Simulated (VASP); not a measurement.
# Sn4HS8I in VASP: single point with PBE

Aim: the single point of Sn4HS8I with PBE.

Program: VASP 6.6.1. These are calculated values, not measurements. Logs are shortened: lines on timing, memory, paths and dates and some standing lists are left out, and cuts for length are marked.

## (1) The cell of the first run

The cell holds a slab with vacuum, 14 atoms: a = 7.197 Å, b = 7.197 Å, c = 21.245 Å, α = 90.00°, β = 90.00°, γ = 120.00°.

## (2) Single point, PBE

INCAR reads:

```
PREC     = Accurate       # precision mode
ENCUT    = 400            # plane-wave cutoff, eV
EDIFF    = 1E-6           # SCF threshold, eV
ISMEAR   = -1             # smearing method
SIGMA    = 0.05           # smearing width, eV
LREAL    = False          # projectors in reciprocal space
LASPH    = True           # aspherical terms in the spheres
NELM     = 120            # most SCF steps
ALGO     = Normal         # electronic algorithm
ISIF     = 2              # what is computed and relaxed
LWAVE    = False          # write WAVECAR
LCHARG   = False          # write CHGCAR
LDIPOL   = True         
IDIPOL   = 3            
DIPOL    = 0.5 0.5 0.470
GGA      = PE             # functional
NBANDS   = 69             # bands
GGA_COMPAT= False        
NELMDL   = -8
```

KPOINTS reads:

```
regular mesh
0
Gamma
  5 5 1
```

POSCAR reads:

```
Sn4HS8I
1.0
    7.1966006838      0.0000000000      0.0000000000
   -3.5983003420      6.2324390130      0.0000000000
    0.0000000000      0.0000000000     21.2451332000
S Sn I H
8 4 1 1
Direct
    0.1666666667      0.3333333333      0.3765568295
    0.1666666666      0.8333333333      0.3765568295
    0.6666666667      0.3333333333      0.3765568295
    0.6666666667      0.8333333333      0.3765568295
    0.3333333334      0.1666666667      0.5130461220
    0.3333333334      0.6666666667      0.5130461220
    0.8333333334      0.1666666667      0.5130461220
    0.8333333333      0.6666666667      0.5130461220
    0.0000000000      0.0000000000      0.4448014758
    0.0000000000      0.5000000000      0.4448014758
    0.5000000000      0.0000000000      0.4448014758
    0.5000000000      0.5000000000      0.4448014758
    0.5833333333      0.6666666667      0.6137750739
    0.3194687316      0.5892364531      0.6300329150
```

Potentials or basis: VASP PAW PBE potentials, release 64 (S, Sn_d, I, H).

Command:

```bash
$ cat potpaw_PBE.64/S/POTCAR potpaw_PBE.64/Sn_d/POTCAR potpaw_PBE.64/I/POTCAR potpaw_PBE.64/H/POTCAR > POTCAR
$ mpirun -np 1 vasp_std > vasp.out
```

OUTCAR:

```text
PREC = Accurate
   ENCUT = 400
   EDIFF = 1E-6
   ISMEAR = -1
   LREAL = False
   LASPH = True
   NELM = 120
   ISIF = 2
   GGA = PE
   NELMDL = -8

 ion  position               nearest neighbor table
   1  0.167  0.333  0.377-   9 2.53  12 2.53  10 2.53
   2  0.167  0.833  0.377-  10 2.53   9 2.53  11 2.53
   3  0.667  0.333  0.377-  11 2.53  10 2.53  12 2.53
   4  0.667  0.833  0.377-  12 2.53   9 2.53  11 2.53
   5  0.333  0.167  0.513-  12 2.53  11 2.53   9 2.53
   6  0.333  0.667  0.513-  11 2.53  12 2.53  10 2.53  13 2.80
   7  0.833  0.167  0.513-  10 2.53   9 2.53  11 2.53
   8  0.833  0.667  0.513-   9 2.53  12 2.53  10 2.53  13 2.80
   9  0.000  0.000  0.445-   8 2.53   7 2.53   5 2.53   1 2.53   4 2.53   2 2.53  12 3.60  12 3.60
                            10 3.60  10 3.60  11 3.60  11 3.60
  10  0.000  0.500  0.445-   7 2.53   6 2.53   8 2.53   2 2.53   3 2.53   1 2.53  11 3.60  11 3.60
                             9 3.60   9 3.60  12 3.60  12 3.60
  11  0.500  0.000  0.445-   6 2.53   5 2.53   7 2.53   3 2.53   2 2.53   4 2.53  10 3.60  10 3.60
                            12 3.60  12 3.60   9 3.60   9 3.60
  12  0.500  0.500  0.445-   5 2.53   8 2.53   6 2.53   4 2.53   1 2.53   3 2.53   9 3.60   9 3.60
                            11 3.60  11 3.60  10 3.60  10 3.60
  13  0.583  0.667  0.614-  14 1.73   6 2.80   8 2.80
  14  0.319  0.589  0.630-  13 1.73

  LATTYP: Found a hexagonal cell.
 ALAT       =     7.1966006838
 C/A-ratio  =     2.9521067145

  Lattice vectors:

 A1 = (   7.1966006838,   0.0000000000,   0.0000000000)
 A2 = (  -3.5983003420,   6.2324390130,   0.0000000000)
 A3 = (   0.0000000000,   0.0000000000,  21.2451332000)

Analysis of symmetry for initial positions (statically):
=====================================================================
 Subroutine PRICEL returns:
 Original cell was already a primitive cell.

 Routine SETGRP: Setting up the symmetry group for a
 hexagonal supercell.

 Subroutine GETGRP returns: Found  1 space group operations
 (whereof  1 operations were pure point group operations)
 out of a pool of 24 trial point group operations.

The static configuration has the point symmetry C_1 .

Analysis of symmetry for dynamics (positions and initial velocities):
=====================================================================
 Subroutine PRICEL returns:
 Original cell was already a primitive cell.

 Routine SETGRP: Setting up the symmetry group for a
 hexagonal supercell.

 Subroutine GETGRP returns: Found  1 space group operations
 (whereof  1 operations were pure point group operations)
 out of a pool of 24 trial point group operations.

The dynamic configuration has the point symmetry C_1 .

 Subroutine INISYM returns: Found  1 space group operations
 (whereof  1 operations are pure point group operations),
 and found     1 'primitive' translations

----------------------------------------------------------------------------------------

                                     Primitive cell

  volume of cell :     952.8947

  direct lattice vectors                    reciprocal lattice vectors
     7.196600684  0.000000000  0.000000000     0.138954493  0.080225414  0.000000000
    -3.598300342  6.232439013  0.000000000     0.000000000  0.160450828  0.000000000
     0.000000000  0.000000000 21.245133200     0.000000000  0.000000000  0.047069604

  length of vectors
     7.196600684  7.196600684 21.245133200     0.160450828  0.160450828  0.047069604

  position of ions in fractional coordinates (direct lattice)
     0.166666667  0.333333333  0.376556829
     0.166666667  0.833333333  0.376556829
     0.666666667  0.333333333  0.376556829
     0.666666667  0.833333333  0.376556829
     0.333333333  0.166666667  0.513046122
     0.333333333  0.666666667  0.513046122
     0.833333333  0.166666667  0.513046122
     0.833333333  0.666666667  0.513046122
     0.000000000  0.000000000  0.444801476
     0.000000000  0.500000000  0.444801476
     0.500000000  0.000000000  0.444801476
     0.500000000  0.500000000  0.444801476
     0.583333333  0.666666667  0.613775074
     0.319468732  0.589236453  0.630032915

  ion indices of the primitive-cell ions
   primitive index   ion index
                 1           1
                 2           2
                 3           3
                 4           4
                 5           5
                 6           6
                 7           7
                 8           8
                 9           9
                10          10
                11          11
                12          12
                13          13
                14          14

----------------------------------------------------------------------------------------

 KPOINTS: regular mesh

Automatic generation of k-mesh.
 Grid dimensions read from file:
 generate k-points for:    5    5    1

 Generating k-lattice:

  Cartesian coordinates                     Fractional coordinates (reciprocal lattice)
     0.027790899  0.016045083  0.000000000     0.200000000  0.000000000  0.000000000
     0.000000000  0.032090166  0.000000000     0.000000000  0.200000000  0.000000000
     0.000000000  0.000000000  0.047069604     0.000000000  0.000000000  1.000000000

  Length of vectors
     0.032090166  0.032090166  0.047069604

  Shift w.r.t. Gamma in fractional coordinates (k-lattice)
     0.000000000  0.000000000  0.000000000

 Subroutine IBZKPT returns following result:
 ===========================================

 Found     13 irreducible k-points:

 Following reciprocal coordinates:
            Coordinates               Weight
  0.000000  0.000000  0.000000      1.000000
  0.200000  0.000000  0.000000      2.000000
  0.000000  0.200000  0.000000      2.000000
 -0.200000  0.200000  0.000000      2.000000
  0.400000  0.000000  0.000000      2.000000
  0.000000  0.400000  0.000000      2.000000
 -0.400000  0.400000  0.000000      2.000000
  0.200000  0.200000  0.000000      2.000000
 -0.200000  0.400000  0.000000      2.000000
 -0.400000  0.200000  0.000000      2.000000
  0.400000  0.200000  0.000000      2.000000
 -0.200000 -0.400000  0.000000      2.000000
  0.400000  0.400000  0.000000      2.000000
   k-points           NKPTS =     13   k-points in BZ     NKDIM =     13   number of bands    NBANDS=     69
   number of dos      NEDOS =    301   number of ions     NIONS =     14
   total plane-waves  NPLWV = 322560
   dimension x,y,z NGX =    48 NGY =   48 NGZ =  140
   dimension x,y,z NGXF=    96 NGYF=   96 NGZF=  280
   ions per type =               8   4   1   1
   NGX,Y,Z   is equivalent  to a cutoff of  11.09, 11.09, 10.96 a.u.
   NGXF,Y,Z  is equivalent  to a cutoff of  22.18, 22.18, 21.91 a.u.
 SYSTEM =  unknown system
   PREC   = accura    normal or accurate (medium, high low for compatibility)
   ISTART =      0    job   : 0-new  1-cont  2-samecut
   ICHARG =      2    charge: 1-file 2-atom 10-const
   ISPIN  =      1    spin polarized calculation?
   LNONCOLLINEAR =      F non collinear calculations
   LSORBIT =      F    spin-orbit coupling
   LASPH  =      T    aspherical Exc in radial PAW
   ENCUT  =  400.0 eV  29.40 Ry    5.42 a.u.  11.74 11.74 34.65*2*pi/ulx,y,z
   NELM   =    120;   NELMIN=  2; NELMDL= -8     # of ELM steps
   EDIFF  = 0.1E-05   stopping-criterion for ELM
   LREAL  =      F    real-space projection
   EDIFFG = 0.1E-04   stopping-criterion for IOM
   NSW    =      0    number of steps for IOM
   IBRION =     -1    ionic relax: 0-MD 1-quasi-New 2-CG
   NFREE  =      0    steps in history (QN), initial steepest desc. (CG)
   ISIF   =      2    stress and relaxation
   ISYM   =      2    0-nonsym 1-usesym 2-fastsym
   POTIM  = 0.5000    time-step for ionic-motion
   TEBEG  =    0.0;   TEEND  =   0.0 temperature during run
   PSTRESS=    0.0 pullay stress
   NELECT =     112.0000    total number of electrons
   NUPDOWN=      -1.0000    fix difference up-down
   EMIN   =  10.00;   EMAX   =-10.00  energy-range for DOS
   EFERMI =   0.00;   METHOD = LEGACY
   ISMEAR =    -1;   SIGMA  =   0.05  broadening in eV -4-tet -1-fermi 0-gaus
   EFERMI_NEDOS =   21; number of points for ismear=-14 and -15
   IALGO  =     38    algorithm
   IMIX   =      4    mixing-type and parameters
     AMIX     =   0.40;   BMIX     =  1.00
     AMIX_MAG =   1.60;   BMIX_MAG =  1.00
  volume/ion in A,a.u.               =      68.06       459.32
  Fermi-wavevector in a.u.,A,eV,Ry     =   0.801923  1.515414  8.749636  0.643080
  Thomas-Fermi vector in A             =   1.909502
   LORBIT       =      0    0 simple, 1 ext, 2 COOP (PROOUT), +10 PAW based schemes
   GGA     = PE    functional components
   LHFCALC =     F    Hartree Fock is set to
   AEXX    =    0.0000 exact exchange contribution
   IVDW    =     0    specifies the selected vdW correction
   LEPSILON=     F    determine dielectric tensor
   LRPA    =     F    only Hartree local field effects (RPA)
 non-spin polarized calculation
  energy-cutoff  :      400.00
  volume of cell :      952.89
 maximum number of plane-waves:     17332
   NGX = 23   NGY = 23   NGZ = 69

 number of electron     111.9999896 magnetization

 dipolmoment           0.000000      0.000000     -0.097407 electrons x Angstroem

 Free energy of the ion-electron system (eV)
  ---------------------------------------------------
  ext. energy  EPLUGINS =         0.00000000
  ---------------------------------------------------
  free energy    TOTEN  =       -55.88346128 eV

  energy without entropy =      -55.88337167  energy(sigma->0) =      -55.88341648

 E-fermi :  -1.6561     XC(G=0):  -3.6103

 val. band max:       -2.0688814008   @ k =   0.4000   0.4000   0.0000
 cond. band min:      -1.3025533539   @ k =   0.0000   0.0000   0.0000
 fundamental gap:      0.7663280468
 Fermi energy:        -1.6561154035

 k-point     1 :       0.0000    0.0000    0.0000
  band No.  band energies     occupation
      1     -23.8770      2.00000
      2     -23.8547      2.00000
      3     -23.8439      2.00000
      4     -23.7671      2.00000
      5     -23.7633      2.00000
      6     -23.7430      2.00000
[... 60 lines left out ...]
     67       2.5841      0.00000
     68       2.8021      0.00000

 k-point     2 :       0.2000    0.0000    0.0000
  band No.  band energies     occupation
      1     -23.8671      2.00000
      2     -23.8482      2.00000
      3     -23.8337      2.00000
      4     -23.7712      2.00000
      5     -23.7632      2.00000
      6     -23.7489      2.00000
[... 770 lines left out ...]
     67       3.2844      0.00000
     68       3.3487      0.00000

 k-point    13 :       0.4000    0.4000    0.0000
  band No.  band energies     occupation
      1     -23.8353      2.00000
      2     -23.8252      2.00000
      3     -23.8075      2.00000
      4     -23.7969      2.00000
      5     -23.7763      2.00000
      6     -23.7570      2.00000
[... 60 lines left out ...]
     67       3.2555      0.00000
     68       3.2873      0.00000
 [bands above 68 left out]

------------------------ aborting loop because EDIFF is reached ----------------------------------------

 vacuum level on the upper side and lower side of the slab       (xc-potential included)        -0.344         0.023

  FORCE on cell =-STRESS in cart. coord.  units (eV):
  Direction    XX          YY          ZZ          XY          YZ          ZX
  --------------------------------------------------------------------------------------
  -------------------------------------------------------------------------------------
  Total       14.3234110     12.8663964     16.2970740     -0.7719541     -0.7705581      0.8562671
  in kB       24.0830858     21.6332917     27.4015618     -1.2979477     -1.2956003      1.4397097
  external PRESSURE =      24.3726465 kB  Pullay stress =       0.0000000 kB

 VOLUME and BASIS-vectors are now :
 -----------------------------------------------------------------------------
  energy-cutoff  :      400.00
  volume of cell :      952.89
      direct lattice vectors                 reciprocal lattice vectors
     7.196600684  0.000000000  0.000000000     0.138954493  0.080225414  0.000000000
    -3.598300342  6.232439013  0.000000000     0.000000000  0.160450828  0.000000000
     0.000000000  0.000000000 21.245133200     0.000000000  0.000000000  0.047069604

 POSITION                                       TOTAL-FORCE (eV/Angst)
 -----------------------------------------------------------------------------------
      0.00000      2.07748      8.00000         0.122951     -0.065247     -0.761595
     -1.79915      5.19370      8.00000        -0.076900      0.256266     -0.933055
      3.59830      2.07748      8.00000        -0.052409      0.039870     -0.661804
      1.79915      5.19370      8.00000         0.015163      0.003917     -0.668111
      1.79915      1.03874     10.89973         0.014294     -0.105442      0.846289
      0.00000      4.15496     10.89973        -1.236928     -0.091544     -0.487500
      5.39745      1.03874     10.89973        -0.024899     -0.058439      0.784387
      3.59830      4.15496     10.89973         0.795537      0.096022      0.179874
      0.00000      0.00000      9.44987         0.080128      0.148966     -0.270550
     -1.79915      3.11622      9.44987         0.230196      0.038630     -0.270265
      3.59830      0.00000      9.44987        -0.078408      0.014785     -0.179803
      1.79915      3.11622      9.44987        -0.111155     -0.181811     -0.378507
      1.79915      4.15496     13.03973        -0.741110     -0.517981      2.472684
      0.17884      3.67238     13.38513         1.063540      0.422010      0.327956
 -----------------------------------------------------------------------------------
    total drift:                                0.000025      0.000001      0.003568

  FREE ENERGIE OF THE ION-ELECTRON SYSTEM (eV)
  ---------------------------------------------------
  free  energy   TOTEN  =       -55.8834612765 eV

  energy  without entropy=      -55.8833716744  energy(sigma->0) =      -55.88341648

 vacuum level on the upper side and lower side of the slab         3.236         3.618
```

It took 43 min on 1 thread of Intel Xeon 8259CL, shared host; peak memory 0.95 GiB.

Results:

```yaml
Free_energy: -55.8835 eV
Largest_force: 2.633 eV/Å
Band_gap_on_the_k_mesh: 0.77 eV (least direct gap 1.24 eV)
```

Forces on the atoms (eV/Å):
```
S    0.123 -0.065 -0.762
S   -0.077  0.256 -0.933
S   -0.052  0.040 -0.662
S    0.015  0.004 -0.668
S    0.014 -0.105  0.846
S   -1.237 -0.092 -0.487
S   -0.025 -0.058  0.784
S    0.796  0.096  0.180
Sn   0.080  0.149 -0.271
Sn   0.230  0.039 -0.270
Sn  -0.078  0.015 -0.180
Sn  -0.111 -0.182 -0.379
I   -0.741 -0.518  2.473
H    1.064  0.422  0.328
```

Caveat: spin-orbit coupling is left out, which moves the levels of the heavy elements.
